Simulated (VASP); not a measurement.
**TlBr: electric field gradients with PBEsol**

TlBr:

```xyz
2
Lattice="3.9145 0.0000 0.0000 0.0000 3.9145 0.0000 0.0000 0.0000 3.9145" Properties=species:S:1:pos:R:3 pbc="T T T"
Tl    0.0000    0.0000    0.0000
Br    1.9572    1.9572    1.9572
```

| Property | Result |
| --- | --- |
| Program | VASP 6.6.1 |
| Task | electric field gradients |
| Functional | PBEsol |
| Potentials or basis | VASP PAW PBE potentials, release 64 (Tl_d, Br) |
| Cutoff | 400 eV |
| k mesh | 8 × 8 × 8 |
| Occupations | gaussian, width 0.05 eV |
| Spin | no spin polarisation |
| Dipole correction | no |
| Further INCAR settings | ALGO = Normal; EDIFF = 1e-08; NBANDS = 17 |

```
Pressure                                : -0.1 GPa
Band gap on the k mesh                  : 1.59 eV
Largest electric field gradient by atom : under 0.05 V/Å² on every atom
```

Levels at points of the mesh, in eV from the valence-band top:
```tsv
k point	band 6	band 7	band 8	band 9	band 10	band 11	band 12	band 13	band 14	band 15
(0.00, 0.00, 0.00)	-9.97	-4.84	-1.55	-1.55	-1.55	6.72	6.72	7.34	7.34	7.34
(0.50, 0.00, 0.00)	-9.96	-5.92	-0.98	-0.98	0.00	1.59	5.66	5.66	7.67	10.29
(0.50, 0.50, 0.00)	-9.90	-3.91	-3.34	-3.34	-0.89	4.84	4.84	7.48	7.50	10.39
(0.50, 0.50, 0.50)	-9.90	-2.78	-2.20	-2.20	-2.20	1.81	1.81	1.81	12.95	12.95
```

It took 25 s on 1 thread of AMD EPYC 7R43 64-Core Processor (Zen 3) (shared host), peak memory 0.13 GiB.

Caveat: the PAW data sets were made with another functional, which shifts forces and pressure a little; spin-orbit coupling is left out, which moves the levels of the heavy elements. A k mesh can miss the band edges.
